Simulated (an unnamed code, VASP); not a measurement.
**One calculation of Cu16HO, two programs**

```xyz
18
Lattice="5.1053 0.0000 0.0000 0.0000 5.1053 0.0000 0.0000 0.0000 21.9150" Properties=species:S:1:pos:R:3 pbc="T T T"
Cu    1.2763    1.2763    2.5000
Cu    3.8290    1.2763    2.5000
Cu    1.2763    3.8290    2.5000
Cu    3.8290    3.8290    2.5000
Cu    0.0000    0.0000    4.3050
Cu    2.5527    0.0000    4.3050
Cu    0.0000    2.5527    4.3050
Cu    2.5527    2.5527    4.3050
Cu    1.2765    1.2639    6.0768
Cu    3.8288    1.2423    6.0928
Cu    1.2764    3.8399    6.0749
Cu    3.8287    3.8676    6.0995
Cu   -0.0355    0.0079    7.9253
Cu    2.5887    0.0093    7.9261
Cu   -0.0150    2.5521    7.7589
Cu    2.5673    2.5530    7.7593
O     1.2766   -0.0895    9.3794
H     1.2744    0.7195    9.9205
```

Alike in both runs: task single point; functional PBE; dispersion D3(BJ); k mesh 2 × 2 × 1; occupations methfessel-paxton of order 1, width 0.1 eV; no spin polarisation.

|  | VASP | unnamed code |
| --- | --- | --- |
| version | VASP 6.6.1 | unnamed code |
| potentials or method | VASP PAW PBE potentials, release 64 (Cu, O, H) | scalar-relativistic, plane waves, PAW |
| plane-wave cutoff (eV) | 520 | 420 |
| valence electrons in the cell | 183 | 311 |

|  | VASP | unnamed code | unnamed code less VASP |
| --- | --- | --- | --- |
| rms of the force components (eV/Å) | 0.119 | 0.120 | +0.0006 |

Atom by atom the forces differ by 0.022 eV/Å (rms over components). VASP's potentials hold 183 valence electrons a cell and the unnamed code's 311, so a difference there can come from the potentials and not from the codes.

The k mesh is coarse, so the values compare programs but aren't converged.

How long it took:

- unnamed code: 6.8 s of wall time on 1 NVIDIA H100 GPU, with 2 threads of an AMD EPYC 7R13 (Zen 3).

Each time is that of a single run on a host shared with other jobs, which can slow it. A time includes anything else that the run computed. The unnamed code was a development build. These times show the scale of the cost.
